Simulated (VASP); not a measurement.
# TiB (Pnma) in VASP: notebook

The runs below take TiB through single point, with PBEsol.

All numbers are computed with VASP 6.6.1; they aren't measurements. Logs are shortened: lines on timing, memory, paths and dates and some standing lists are left out, and cuts for length are marked.

## Step 1: The cell of the first run

It takes space group Pnma (No. 62, orthorhombic). The conventional cell has a = 5.996 Å, b = 3.005 Å, c = 4.478 Å, α = 90.00°, β = 90.00°, γ = 90.00°. Within 3.3 Å of Ti (site symmetry m) lie 7 B at 2.31 to 2.49 Å and 10 Ti at 2.82 to 3.21 Å. B (site symmetry m) has 2 B at 1.79 Å and 7 Ti at 2.31 to 2.49 Å within 2.5 Å.

## Step 2: Single point, PBEsol (10.09 Å³/atom)

The input, INCAR:

```
  PREC = Accurate
  ENCUT = 520
  EDIFF = 1E-6
  ISMEAR = 0
  SIGMA = 0.1
  LREAL = False
  LASPH = True
  NELM = 80
  ALGO = Normal
  ISIF = 2
  LWAVE = False
  LCHARG = False
  GGA = PS
  NBANDS = 40
```

The input, KPOINTS:

```
regular mesh
0
Gamma
  6 12 8
```

The input, POSCAR:

```
TiB
1.0
    5.9955800210      0.0000000000      0.0000000000
    0.0000000000      3.0051508853      0.0000000000
    0.0000000000      0.0000000000      4.4782485345
Ti B
4 4
Direct
    0.1770666393      0.2500000000      0.1212749087
    0.8229333607      0.7500000000      0.8787250913
    0.3229333607      0.7500000000      0.6212749087
    0.6770666393      0.2500000000      0.3787250913
    0.0305059448      0.2500000000      0.6010551761
    0.9694940552      0.7500000000      0.3989448239
    0.4694940552      0.7500000000      0.1010551761
    0.5305059448      0.2500000000      0.8989448239
```

Potentials or basis: VASP PAW PBE potentials, release 64 (Ti_sv, B).

Run with:

```console
$ cat potpaw_PBE.64/Ti_sv/POTCAR potpaw_PBE.64/B/POTCAR > POTCAR
$ mpirun -np 1 vasp_std > vasp.out
```

OUTCAR:

```text
PREC = Accurate
   ENCUT = 520
   EDIFF = 1E-6
   ISMEAR = 0
   LREAL = False
   LASPH = True
   NELM = 80
   ISIF = 2
   GGA = PS

 ion  position               nearest neighbor table
   1  0.177  0.250  0.121-   7 2.31   7 2.31   6 2.31   6 2.31   5 2.32   8 2.34   5 2.49   2 2.82
                             2 2.82   3 2.83   3 2.83   3 2.83   3 2.83
   2  0.823  0.750  0.879-   8 2.31   8 2.31   5 2.31   5 2.31   6 2.32   7 2.34   6 2.49   1 2.82
                             1 2.82   4 2.83   4 2.83   4 2.83   4 2.83
   3  0.323  0.750  0.621-   5 2.31   5 2.31   8 2.31   8 2.31   7 2.32   6 2.34   7 2.49   4 2.82
                             4 2.82   1 2.83   1 2.83   1 2.83   1 2.83
   4  0.677  0.250  0.379-   6 2.31   6 2.31   7 2.31   7 2.31   8 2.32   5 2.34   8 2.49   3 2.82
                             3 2.82   2 2.83   2 2.83   2 2.83   2 2.83
   5  0.031  0.250  0.601-   6 1.79   6 1.79   3 2.31   3 2.31   2 2.31   2 2.31   1 2.32   4 2.34
                             1 2.49
   6  0.969  0.750  0.399-   5 1.79   5 1.79   4 2.31   4 2.31   1 2.31   1 2.31   2 2.32   3 2.34
                             2 2.49
   7  0.469  0.750  0.101-   8 1.79   8 1.79   1 2.31   1 2.31   4 2.31   4 2.31   3 2.32   2 2.34
                             3 2.49
   8  0.531  0.250  0.899-   7 1.79   7 1.79   2 2.31   2 2.31   3 2.31   3 2.31   4 2.32   1 2.34
                             4 2.49

  LATTYP: Found a simple orthorhombic cell.
 ALAT       =     3.0051508853
 B/A-ratio  =     1.4901909107
 C/A-ratio  =     1.9951011613

  Lattice vectors:

 A1 = (   0.0000000000,   3.0051508853,   0.0000000000)
 A2 = (   0.0000000000,   0.0000000000,   4.4782485345)
 A3 = (   5.9955800210,   0.0000000000,   0.0000000000)

Analysis of symmetry for initial positions (statically):
=====================================================================
 Subroutine PRICEL returns:
 Original cell was already a primitive cell.

 Routine SETGRP: Setting up the symmetry group for a
 simple orthorhombic supercell.

 Subroutine GETGRP returns: Found  8 space group operations
 (whereof  2 operations were pure point group operations)
 out of a pool of  8 trial point group operations.

The static configuration has the point symmetry S_2 .
 The point group associated with its full space group is D_2h.

Analysis of symmetry for dynamics (positions and initial velocities):
=====================================================================
 Subroutine PRICEL returns:
 Original cell was already a primitive cell.

[... 115 lines left out ...]
   LNONCOLLINEAR =      F non collinear calculations
   LSORBIT =      F    spin-orbit coupling
   LASPH  =      T    aspherical Exc in radial PAW
   ENCUT  =  520.0 eV  38.22 Ry    6.18 a.u.  11.15  5.59  8.33*2*pi/ulx,y,z
   NELM   =     80;   NELMIN=  2; NELMDL= -5     # of ELM steps
   EDIFF  = 0.1E-05   stopping-criterion for ELM
   LREAL  =      F    real-space projection
[... 7 lines left out ...]
   TEBEG  =    0.0;   TEEND  =   0.0 temperature during run
   PSTRESS=    0.0 pullay stress
   NELECT =      60.0000    total number of electrons
   NUPDOWN=      -1.0000    fix difference up-down
   EMIN   =  10.00;   EMAX   =-10.00  energy-range for DOS
   EFERMI =   0.00;   METHOD = LEGACY
   ISMEAR =     0;   SIGMA  =   0.10  broadening in eV -4-tet -1-fermi 0-gaus
   EFERMI_NEDOS =   21; number of points for ismear=-14 and -15
   IALGO  =     38    algorithm
   IMIX   =      4    mixing-type and parameters
     AMIX     =   0.40;   BMIX     =  1.00
     AMIX_MAG =   1.60;   BMIX_MAG =  1.00
  volume/ion in A,a.u.               =      10.09        68.06
  Fermi-wavevector in a.u.,A,eV,Ry     =   1.483167  2.802779 29.929879  2.199784
  Thomas-Fermi vector in A             =   2.596862
   LORBIT       =      0    0 simple, 1 ext, 2 COOP (PROOUT), +10 PAW based schemes
   GGA     = PS    functional components
   LHFCALC =     F    Hartree Fock is set to
   AEXX    =    0.0000 exact exchange contribution
   IVDW    =     0    specifies the selected vdW correction
   LEPSILON=     F    determine dielectric tensor
   LRPA    =     F    only Hartree local field effects (RPA)
 non-spin polarized calculation
 Gauss-broadening in eV      SIGMA  =   0.10
  energy-cutoff  :      520.00
  volume of cell :       80.69
 maximum number of plane-waves:      2202
 NGX is ok and might be reduce to    48

 number of electron      59.9999989 magnetization

 Free energy of the ion-electron system (eV)
  ---------------------------------------------------
  ext. energy  EPLUGINS =         0.00000000
  ---------------------------------------------------
  free energy    TOTEN  =       -68.56475765 eV

  energy without entropy =      -68.54593007  energy(sigma->0) =      -68.55534386

 E-fermi :   9.1484     XC(G=0): -12.7516

 val. band max:        9.1468329042   @ k =   0.0000   0.0000   0.2500
 cond. band min:       9.1485148115   @ k =   0.1667   0.0833   0.2500
 fundamental gap:      0.0016819073
 Fermi energy:         9.1483600065

 k-point     1 :       0.0000    0.0000    0.0000
  band No.  band energies     occupation
      1     -46.7518      2.00000
      2     -46.6770      2.00000
      3     -46.6209      2.00000
      4     -46.5744      2.00000
      5     -23.3729      2.00000
      6     -23.3641      2.00000
[... 1021 lines left out ...]
     39      12.9635      0.00000
     40      12.9635      0.00000

 [... further k-points ...]
[... 5 lines left out ...]
  --------------------------------------------------------------------------------------
  -------------------------------------------------------------------------------------
  Total        3.6508940      3.5976139      3.5783757      0.0000000      0.0000000      0.0000000
  in kB       72.4943438     71.4363828     71.0543778      0.0000000      0.0000000      0.0000000
  external PRESSURE =      71.6617015 kB  Pullay stress =       0.0000000 kB

 VOLUME and BASIS-vectors are now :
 -----------------------------------------------------------------------------
  energy-cutoff  :      520.00
  volume of cell :       80.69
      direct lattice vectors                 reciprocal lattice vectors
     5.995580021  0.000000000  0.000000000     0.166789534  0.000000000  0.000000000
     0.000000000  3.005150885  0.000000000     0.000000000  0.332761994  0.000000000
     0.000000000  0.000000000  4.478248534     0.000000000  0.000000000  0.223301586

 POSITION                                       TOTAL-FORCE (eV/Angst)
 -----------------------------------------------------------------------------------
      1.06162      0.75129      0.54310        -0.007342     -0.000000     -0.008271
      4.93396      2.25386      3.93515         0.007342     -0.000000      0.008271
      1.93617      2.25386      2.78222         0.007342     -0.000000     -0.008271
      4.05941      0.75129      1.69603        -0.007342     -0.000000      0.008271
      0.18290      0.75129      2.69167         0.003868     -0.000000      0.005813
      5.81268      2.25386      1.78657        -0.003868      0.000000     -0.005813
      2.81489      2.25386      0.45255        -0.003868     -0.000000      0.005813
      3.18069      0.75129      4.02570         0.003868      0.000000     -0.005813
 -----------------------------------------------------------------------------------
    total drift:                               -0.000000      0.000000      0.000000

  FREE ENERGIE OF THE ION-ELECTRON SYSTEM (eV)
  ---------------------------------------------------
  free  energy   TOTEN  =       -68.5647576469 eV

  energy  without entropy=      -68.5459300655  energy(sigma->0) =      -68.55534386
```

stdout:

```text
POSCAR found type information on POSCAR TiB
 POSCAR found :  2 types and       8 ions
 scaLAPACK will be used
 -----------------------------------------------------------------------------
|                                                                             |
|                                                                             |
|     You enforced a specific xc type in the INCAR file but a different       |
|     I HOPE YOU KNOW WHAT YOU ARE DOING!                                     |
|                                                                             |
 -----------------------------------------------------------------------------

 LDA part: xc-table for (Slater+PW92), standard interpolation
 POSCAR, INCAR and KPOINTS ok, starting setup
 FFT: planning ... GRIDC
 FFT: planning ... GRID_SOFT
 FFT: planning ... GRID
 WAVECAR not read
 entering main loop
```

Wall time 5 min (1 thread of Intel Xeon Platinum 8488C (Sapphire Rapids), shared host); peak memory 0.43 GiB.

What came out:

| Property | Result |
| --- | --- |
| Free energy | -68.5648 eV |
| Pressure | 7.2 GPa |
| Largest force | 0.011 eV/Å |
| Band gap on the k mesh | zero (bands 30 and 31 overlap by 1.78 eV) |

Forces on the atoms (eV/Å):
```
Ti  -0.007  0.000 -0.008
Ti   0.007  0.000  0.008
Ti   0.007  0.000 -0.008
Ti  -0.007  0.000  0.008
B    0.004  0.000  0.006
B   -0.004  0.000 -0.006
B   -0.004  0.000  0.006
B    0.004  0.000 -0.006
```

Stress tensor (GPa, compression positive):
```
7.25 0.00 0.00
0.00 7.14 0.00
0.00 0.00 7.11
```

Levels at points of the mesh, in eV from the Fermi level:
```csv
k point,band 27,band 28,band 29,band 30,band 31,band 32,band 33,band 34
"(0.00, 0.00, 0.00)",-0.93,-0.61,0.67,0.83,0.98,1.30,1.58,1.74
"(0.50, 0.00, 0.00)",-1.09,-1.09,0.51,0.51,0.84,0.84,1.84,1.84
"(0.00, 0.50, 0.00)",-1.97,-1.97,-0.86,-0.86,-0.31,-0.31,3.20,3.20
"(0.50, 0.50, 0.00)",-1.96,-1.96,-0.71,-0.71,-0.71,-0.71,3.50,3.50
"(0.00, 0.00, 0.50)",-0.94,-0.94,-0.08,-0.08,1.70,1.70,2.21,2.21
"(0.50, 0.00, 0.50)",-1.25,-1.25,0.30,0.30,1.11,1.11,2.10,2.10
"(0.00, 0.50, 0.50)",-1.30,-1.30,0.08,0.08,0.64,0.64,1.10,1.10
"(0.50, 0.50, 0.50)",-1.70,-1.70,-0.46,-0.46,-0.46,-0.46,2.66,2.66
```

Caveat: the cell stands under pressure; the PAW data sets were made with another functional, which shifts forces and pressure a little.

## Step 3: Single point, PBEsol

This run uses another cell than the first one, of 10.40 Å³/atom.

The input, INCAR:

```
ALGO = Normal ; EDIFF = 1E-6
ENCUT = 520 ; GGA = PS
ISIF = 2 ; ISMEAR = 0
LASPH = T ; LCHARG = F
LREAL = F ; LWAVE = F
NBANDS = 40 ; NELM = 80
PREC = Accurate ; SIGMA = 0.1
```

The input, KPOINTS:

```
k-points
0
Gamma
  6 12 8
```

The input, POSCAR:

```
TiB
1.0
    6.0586344547      0.0000000000      0.0000000000
    0.0000000000      3.0329951655      0.0000000000
    0.0000000000      0.0000000000      4.5267600650
Ti B
4 4
Direct
    0.1773861336      0.2500000000      0.1220126270
    0.8226138664      0.7500000000      0.8779873730
    0.3226138664      0.7500000000      0.6220126270
    0.6773861336      0.2500000000      0.3779873730
    0.0301911764      0.2500000000      0.6000783173
    0.9698088236      0.7500000000      0.3999216827
    0.4698088236      0.7500000000      0.1000783173
    0.5301911764      0.2500000000      0.8999216827
```

Potentials or basis: VASP PAW PBE potentials, release 64 (Ti_sv, B).

Run with:

```console
$ cat potpaw_PBE.64/Ti_sv/POTCAR potpaw_PBE.64/B/POTCAR > POTCAR
$ mpirun -np 1 vasp_std > vasp.out
```

It took 4.4 min on 1 thread of Intel Xeon Platinum 8488C (Sapphire Rapids), shared host; peak memory 0.44 GiB.

The run converged. Its results:

```
Free energy            : -68.6212 eV
Pressure               : 0.1 GPa
Largest force          : 0.009 eV/Å
Band gap on the k mesh : zero (bands 30 and 31 overlap by 1.72 eV)
```

Forces in eV/Å, atoms in the order of the input:
```
Ti  -0.005  0.000 -0.007
Ti   0.005  0.000  0.007
Ti   0.005  0.000 -0.007
Ti  -0.005  0.000  0.007
B    0.002  0.000  0.007
B   -0.002  0.000 -0.007
B   -0.002  0.000  0.007
B    0.002  0.000 -0.007
```

Levels at points of the mesh, in eV from the Fermi level:
```tsv
k point	band 26	band 27	band 28	band 29	band 30	band 31	band 32	band 33	band 34	band 35
(0.00, 0.00, 0.00)	-1.32	-0.97	-0.64	0.63	0.81	0.95	1.25	1.53	1.68	1.70
(0.50, 0.00, 0.00)	-1.50	-1.11	-1.11	0.48	0.48	0.83	0.83	1.78	1.78	2.24
(0.00, 0.50, 0.00)	-1.95	-1.93	-1.93	-0.84	-0.84	-0.33	-0.33	3.06	3.06	3.40
(0.50, 0.50, 0.00)	-1.94	-1.94	-1.94	-0.70	-0.70	-0.70	-0.70	3.35	3.35	3.35
(0.00, 0.00, 0.50)	-1.53	-0.91	-0.91	-0.08	-0.08	1.64	1.64	2.12	2.12	2.33
(0.50, 0.00, 0.50)	-2.07	-1.19	-1.19	0.28	0.28	1.09	1.09	2.00	2.00	2.45
(0.00, 0.50, 0.50)	-1.38	-1.32	-1.32	0.07	0.07	0.61	0.61	1.07	1.07	1.42
(0.50, 0.50, 0.50)	-1.68	-1.68	-1.68	-0.46	-0.46	-0.46	-0.46	2.56	2.56	2.56
```

Caveat: the PAW data sets were made with another functional, which shifts forces and pressure a little.

(Part 1 of 2 ends here.)
